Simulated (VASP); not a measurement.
Write the native input for VASP 6.6.1 that does the following.

- Task: single point
- Functional: PBE
- Potentials or basis: VASP PAW PBE potentials, release 64 (Hf_pv, B)
- Cutoff: 500 eV
- k mesh: 8 × 8 × 8
- Occupations: gaussian, width 0.05 eV
- Spin: no spin polarisation
- Dipole correction: no
- Further INCAR settings: ALGO = Normal; EDIFF = 1e-06; NBANDS = 15

The structure of HfB2 lies in POSCAR:

```
HfB2
1.0
    3.1433302019      0.0000000000      0.0000000000
   -1.5716651009      2.7222038073      0.0000000000
    0.0000000000      0.0000000000      3.4726475493
Hf B
1 2
Direct
    0.0000000000      0.0000000000      0.0000000000
    0.3333333333      0.6666666667      0.5000000000
    0.6666666667      0.3333333333      0.5000000000
```

These files were run (other wordings do the same):

INCAR

```
PREC = Accurate ; ENCUT = 500
EDIFF = 1E-6 ; ISMEAR = 0
SIGMA = 0.05 ; LREAL = F
LASPH = T ; NELM = 120
ALGO = Normal ; ISIF = 2
LWAVE = F ; LCHARG = F
GGA = PE ; NBANDS = 15
GGA_COMPAT = F
```

KPOINTS

```
regular mesh
0
Gamma
  8 8 8
```

Potentials or basis: VASP PAW PBE potentials, release 64 (Hf_pv, B).

Run with:

```bash
$ cat potpaw_PBE.64/Hf_pv/POTCAR potpaw_PBE.64/B/POTCAR > POTCAR
$ mpirun -np 1 vasp_std > vasp.out
```

Results of the run:

```yaml
Pressure: 0.9 GPa
Band_gap_on_the_k_mesh: zero (bands 8 and 9 overlap by 0.56 eV)
```

Caveat: spin-orbit coupling is left out, which moves the levels of the heavy elements.

Wall time 13 s on 1 thread of Intel Xeon 8481C (shared host), peak memory 0.16 GiB.
